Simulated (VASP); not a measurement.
Cluster: Ti, in a box.

```
Ti
1.0
     8.50000    0.00000    0.00000
     0.00000    8.50000    0.00000
     0.00000    0.00000    8.50000
Ti
1
Direct
  0.00000 0.00000 0.00000
```

Base run:

```yaml
Program: VASP 6.6.1
Functional: PBE
Potentials_or_basis: VASP PAW PBE potentials, release 64 (Ti_sv)
Cutoff: 400 eV
k_mesh: 1 × 1 × 1
Occupations: fermi-dirac, width 0.1 eV
Spin: collinear spin, ferromagnetic start
Starting_moments: "[1.0] μB"
```

Its results: gap between the frontier levels 0.18 eV; net moment 2.92 μB per cell; site moments Ti +2.06 μB.

Q: The run is repeated on the same cell with these changes: moments at the start from [1.0] to [3.6]. What comes out?

A: Gap between the frontier levels 0.04 eV; net moment 3.19 μB per cell; site moments Ti +2.15 μB.

Of two timed runs behind this (PBE single point), the shorter took 34 s of wall time and the longer 36 s, on one MPI rank of AMD EPYC 7R13 (Zen 3). Launch command: `mpirun -np 1 vasp_gam > vasp.out`. The hosts were shared with other jobs, which can slow a run.
